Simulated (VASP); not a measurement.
# CuSi3B (P4/mmm) in VASP: single point with PBE

Aim: the single point of CuSi3B with PBE.

Everything below comes from runs of VASP 6.6.1. Logs are shortened: lines on timing, memory, paths and dates and some standing lists are left out, and cuts for length are marked.

### 1 The cell of the first run

It takes space group P4/mmm (No. 123, tetragonal). The conventional cell has a = 3.127 Å, b = 3.127 Å, c = 6.637 Å, α = 90.00°, β = 90.00°, γ = 90.00°. Within 2.7 Å of Si (site symmetry 4mm) lie 1 B at 1.99 Å and 5 Si at 2.58 to 2.66 Å. Within 3.4 Å of Si (site symmetry 4/mmm) lie 12 Si at 2.58 to 3.13 Å and 2 Cu at 3.32 Å. Within 3.0 Å of Cu (site symmetry 4/mmm) lie 4 B at 2.21 Å and 8 Si at 2.97 Å. Within 2.6 Å of B (site symmetry 4/mmm) lie 2 Si at 1.99 Å and 4 Cu at 2.21 Å.

The cell was generated, and may not be a known phase.

### 2 Single point, PBE

Input file INCAR:

```
SYSTEM = CuSi3B
ALGO = Normal
EDIFF = 1E-6
ENCUT = 600
GGA = PE
GGA_COMPAT = .FALSE.
ISIF = 2
ISMEAR = 0
LASPH = .TRUE.
LCHARG = .TRUE.
LELF = .TRUE.
LREAL = .FALSE.
LVHAR = .TRUE.
LWAVE = .FALSE.
NBANDS = 21
NELM = 120
PREC = Accurate
SIGMA = 0.1
```

Input file KPOINTS:

```
k-points
0
G
  6 6 4
  0 0 0
```

Input file POSCAR:

```
CuSi3B
1.0
    3.1265874623      0.0000000000      0.0000000000
    0.0000000000      3.1265874623      0.0000000000
    0.0000000000      0.0000000000      6.6367284184
Si Cu B
3 1 1
Direct
    0.5000000000      0.5000000000      0.7002195915
    0.5000000000      0.5000000000      0.2997804085
    0.0000000000      0.0000000000      0.5000000000
    0.0000000000      0.0000000000      0.0000000000
    0.5000000000      0.5000000000      0.0000000000
```

Potentials or basis: VASP PAW PBE potentials, release 64 (Si, Cu, B).

Run with:

```bash
$ cat potpaw_PBE.64/Si/POTCAR potpaw_PBE.64/Cu/POTCAR potpaw_PBE.64/B/POTCAR > POTCAR
$ mpirun -np 1 vasp_std > vasp.out
```

OUTCAR:

```text
SYSTEM = CuSi3B
   EDIFF = 1E-6
   ENCUT = 600
   GGA = PE
   ISIF = 2
   ISMEAR = 0
   LASPH = .TRUE.
   LREAL = .FALSE.
   NELM = 120
   PREC = Accurate

 ion  position               nearest neighbor table
   1  0.500  0.500  0.700-   5 1.99   3 2.58   3 2.58   3 2.58   3 2.58   2 2.66
   2  0.500  0.500  0.300-   5 1.99   3 2.58   3 2.58   3 2.58   3 2.58   1 2.66
   3  0.000  0.000  0.500-   1 2.58   2 2.58   1 2.58   2 2.58   1 2.58   2 2.58   1 2.58   2 2.58

   4  0.000  0.000  0.000-   5 2.21   5 2.21   5 2.21   5 2.21
   5  0.500  0.500  0.000-   1 1.99   2 1.99   4 2.21   4 2.21   4 2.21   4 2.21

  LATTYP: Found a simple tetragonal cell.
 ALAT       =     3.1265874623
 C/A-ratio  =     2.1226748007

  Lattice vectors:

 A1 = (   3.1265874623,   0.0000000000,   0.0000000000)
 A2 = (   0.0000000000,   3.1265874623,   0.0000000000)
 A3 = (   0.0000000000,   0.0000000000,   6.6367284184)

Analysis of symmetry for initial positions (statically):
=====================================================================
 Subroutine PRICEL returns:
 Original cell was already a primitive cell.

 Routine SETGRP: Setting up the symmetry group for a
 simple tetragonal supercell.

 Subroutine GETGRP returns: Found 16 space group operations
 (whereof 16 operations were pure point group operations)
 out of a pool of 16 trial point group operations.

The static configuration has the point symmetry D_4h.

Analysis of symmetry for dynamics (positions and initial velocities):
=====================================================================
 Subroutine PRICEL returns:
 Original cell was already a primitive cell.

 Routine SETGRP: Setting up the symmetry group for a
 simple tetragonal supercell.

 Subroutine GETGRP returns: Found 16 space group operations
 (whereof 16 operations were pure point group operations)
 out of a pool of 16 trial point group operations.

The dynamic configuration has the point symmetry D_4h.

 Subroutine INISYM returns: Found 16 space group operations
 (whereof 16 operations are pure point group operations),
 and found     1 'primitive' translations

----------------------------------------------------------------------------------------

                                     Primitive cell

  volume of cell :      64.8777

  direct lattice vectors                    reciprocal lattice vectors
     3.126587462  0.000000000  0.000000000     0.319837526  0.000000000  0.000000000
     0.000000000  3.126587462  0.000000000     0.000000000  0.319837526  0.000000000
     0.000000000  0.000000000  6.636728418     0.000000000  0.000000000  0.150676649

  length of vectors
     3.126587462  3.126587462  6.636728418     0.319837526  0.319837526  0.150676649

  position of ions in fractional coordinates (direct lattice)
     0.500000000  0.500000000  0.700219592
     0.500000000  0.500000000  0.299780408
     0.000000000  0.000000000  0.500000000
     0.000000000  0.000000000  0.000000000
     0.500000000  0.500000000  0.000000000

  ion indices of the primitive-cell ions
   primitive index   ion index
                 1           1
                 2           2
                 3           3
                 4           4
                 5           5

----------------------------------------------------------------------------------------

 KPOINTS: k-points

Automatic generation of k-mesh.
 Grid dimensions read from file:
 generate k-points for:    6    6    4

 Generating k-lattice:

  Cartesian coordinates                     Fractional coordinates (reciprocal lattice)
     0.053306254  0.000000000  0.000000000     0.166666667  0.000000000  0.000000000
     0.000000000  0.053306254  0.000000000     0.000000000  0.166666667  0.000000000
     0.000000000  0.000000000  0.037669162     0.000000000  0.000000000  0.250000000

  Length of vectors
     0.053306254  0.053306254  0.037669162

  Shift w.r.t. Gamma in fractional coordinates (k-lattice)
     0.000000000  0.000000000  0.000000000

 Subroutine IBZKPT returns following result:
 ===========================================

 Found     30 irreducible k-points:

 Following reciprocal coordinates:
            Coordinates               Weight
  0.000000  0.000000  0.000000      1.000000
  0.166667  0.000000  0.000000      4.000000
  0.333333  0.000000  0.000000      4.000000
  0.500000  0.000000  0.000000      2.000000
  0.166667  0.166667  0.000000      4.000000
  0.333333  0.166667  0.000000      8.000000
[... 16 lines left out ...]
  0.333333  0.000000  0.500000      4.000000
  0.500000  0.000000  0.500000      2.000000
 [... further k-points ...]
   k-points           NKPTS =     30   k-points in BZ     NKDIM =     30   number of bands    NBANDS=     21
   number of dos      NEDOS =    301   number of ions     NIONS =      5
   total plane-waves  NPLWV =  42336
   dimension x,y,z NGX =    28 NGY =   28 NGZ =   54
   dimension x,y,z NGXF=    56 NGYF=   56 NGZF=  108
   ions per type =               3   1   1
   NGX,Y,Z   is equivalent  to a cutoff of  14.89, 14.89, 13.53 a.u.
   NGXF,Y,Z  is equivalent  to a cutoff of  29.78, 29.78, 27.05 a.u.
 SYSTEM =  CuSi3B
   PREC   = accura    normal or accurate (medium, high low for compatibility)
   ISTART =      0    job   : 0-new  1-cont  2-samecut
   ICHARG =      2    charge: 1-file 2-atom 10-const
   ISPIN  =      1    spin polarized calculation?
   LNONCOLLINEAR =      F non collinear calculations
   LSORBIT =      F    spin-orbit coupling
   LASPH  =      T    aspherical Exc in radial PAW
   ENCUT  =  600.0 eV  44.10 Ry    6.64 a.u.   6.24  6.24 13.26*2*pi/ulx,y,z
   NELM   =    120;   NELMIN=  2; NELMDL= -5     # of ELM steps
   EDIFF  = 0.1E-05   stopping-criterion for ELM
   LREAL  =      F    real-space projection
   EDIFFG = 0.1E-04   stopping-criterion for IOM
   NSW    =      0    number of steps for IOM
   IBRION =     -1    ionic relax: 0-MD 1-quasi-New 2-CG
   NFREE  =      0    steps in history (QN), initial steepest desc. (CG)
   ISIF   =      2    stress and relaxation
   ISYM   =      2    0-nonsym 1-usesym 2-fastsym
   POTIM  = 0.5000    time-step for ionic-motion
   TEBEG  =    0.0;   TEEND  =   0.0 temperature during run
   PSTRESS=    0.0 pullay stress
   NELECT =      26.0000    total number of electrons
   NUPDOWN=      -1.0000    fix difference up-down
   EMIN   =  10.00;   EMAX   =-10.00  energy-range for DOS
   EFERMI =   0.00;   METHOD = LEGACY
   ISMEAR =     0;   SIGMA  =   0.10  broadening in eV -4-tet -1-fermi 0-gaus
   EFERMI_NEDOS =   21; number of points for ismear=-14 and -15
   IALGO  =     38    algorithm
   IMIX   =      4    mixing-type and parameters
     AMIX     =   0.40;   BMIX     =  1.00
     AMIX_MAG =   1.60;   BMIX_MAG =  1.00
  volume/ion in A,a.u.               =      12.98        87.56
  Fermi-wavevector in a.u.,A,eV,Ry     =   1.206982  2.280866 19.821050  1.456806
  Thomas-Fermi vector in A             =   2.342633
   LORBIT       =      0    0 simple, 1 ext, 2 COOP (PROOUT), +10 PAW based schemes
   GGA     = PE    functional components
   LHFCALC =     F    Hartree Fock is set to
   AEXX    =    0.0000 exact exchange contribution
   IVDW    =     0    specifies the selected vdW correction
   LEPSILON=     F    determine dielectric tensor
   LRPA    =     F    only Hartree local field effects (RPA)
 non-spin polarized calculation
 Gauss-broadening in eV      SIGMA  =   0.10
  energy-cutoff  :      600.00
  volume of cell :       64.88
 maximum number of plane-waves:      2192
 NGX is ok and might be reduce to    28

 number of electron      25.9999996 magnetization

 Free energy of the ion-electron system (eV)
  ---------------------------------------------------
  ext. energy  EPLUGINS =         0.00000000
  ---------------------------------------------------
  free energy    TOTEN  =       -24.16982054 eV

  energy without entropy =      -24.16087039  energy(sigma->0) =      -24.16534547

 E-fermi :   8.7201     XC(G=0): -11.3325

 val. band max:        8.7003943835   @ k =   0.1667   0.0000   0.5000
 cond. band min:       8.7293360077   @ k =   0.3333   0.0000   0.5000
 fundamental gap:      0.0289416242
 Fermi energy:         8.7200826290

 k-point     1 :       0.0000    0.0000    0.0000
  band No.  band energies     occupation
      1      -5.2041      2.00000
      2      -1.7116      2.00000
      3      -1.4313      2.00000
      4       4.8940      2.00000
      5       5.1761      2.00000
      6       5.5207      2.00000
[... 13 lines left out ...]
     20      14.8899      0.00000
     21      15.2437      0.00000

 k-point     2 :       0.1667    0.0000    0.0000
  band No.  band energies     occupation
      1      -4.8015      2.00000
      2      -1.3552      2.00000
      3      -1.0768      2.00000
      4       4.4862      2.00000
      5       5.1176      2.00000
      6       5.1438      2.00000
[... 13 lines left out ...]
     20      15.5562      0.00000
     21      16.4200      0.00000

 k-point     3 :       0.3333    0.0000    0.0000
  band No.  band energies     occupation
      1      -3.6149      2.00000
      2      -0.4151      2.00000
      3      -0.0944      2.00000
      4       1.4742      2.00000
      5       4.0762      2.00000
      6       4.3315      2.00000
[... 13 lines left out ...]
     20      14.9369      0.00000
     21      16.7978      0.00000
[... 457 lines left out ...]
 k-point    23 :       0.3333    0.0000    0.5000
  band No.  band energies     occupation
      1      -3.3476      2.00000
      2      -1.8811      2.00000
      3       1.3323      2.00000
      4       2.9579      2.00000
      5       3.0422      2.00000
      6       3.5042      2.00000
[... 13 lines left out ...]
     20      15.0758      0.00000
     21      17.0340      0.00000

 k-point    24 :       0.5000    0.0000    0.5000
  band No.  band energies     occupation
      1      -1.7116      2.00000
      2      -0.9306      2.00000
      3      -0.8996      2.00000
      4       1.6124      2.00000
      5       3.1765      2.00000
      6       4.4601      2.00000
[... 13 lines left out ...]
     20      15.6537      0.00000
     21      15.9771      0.00000

 [... further k-points ...]

------------------------ aborting loop because EDIFF is reached ----------------------------------------

  FORCE on cell =-STRESS in cart. coord.  units (eV):
  Direction    XX          YY          ZZ          XY          YZ          ZX
  --------------------------------------------------------------------------------------
  -------------------------------------------------------------------------------------
  Total        0.0461126      0.0461126     -0.0744308      0.0000000      0.0000000      0.0000000
  in kB        1.1387671      1.1387671     -1.8380946      0.0000000      0.0000000      0.0000000
  external PRESSURE =       0.1464798 kB  Pullay stress =       0.0000000 kB

 VOLUME and BASIS-vectors are now :
 -----------------------------------------------------------------------------
  energy-cutoff  :      600.00
  volume of cell :       64.88
      direct lattice vectors                 reciprocal lattice vectors
     3.126587462  0.000000000  0.000000000     0.319837526  0.000000000  0.000000000
     0.000000000  3.126587462  0.000000000     0.000000000  0.319837526  0.000000000
     0.000000000  0.000000000  6.636728418     0.000000000  0.000000000  0.150676649

 POSITION                                       TOTAL-FORCE (eV/Angst)
 -----------------------------------------------------------------------------------
      1.56329      1.56329      4.64717         0.000000      0.000000      0.000199
      1.56329      1.56329      1.98956        -0.000000      0.000000     -0.000199
      0.00000      0.00000      3.31836        -0.000000     -0.000000      0.000000
      0.00000      0.00000      0.00000        -0.000000     -0.000000      0.000000
      1.56329      1.56329      0.00000        -0.000000     -0.000000      0.000000
 -----------------------------------------------------------------------------------
    total drift:                               -0.000000      0.000000     -0.000000

  FREE ENERGIE OF THE ION-ELECTRON SYSTEM (eV)
  ---------------------------------------------------
  free  energy   TOTEN  =       -24.1698205424 eV

  energy  without entropy=      -24.1608703899  energy(sigma->0) =      -24.16534547
```

It took 50 s on 1 thread of Intel Xeon 8481C, shared host; peak memory 0.22 GiB.

What came out:

| Quantity | Value |
| --- | --- |
| Free energy | -24.1698 eV |
| Pressure | 0.0 GPa |
| Band gap on the k mesh | zero (bands 13 and 14 overlap by 3.60 eV) |

The gap in the log of VASP goes by the Fermi energy; the results here count the filled bands.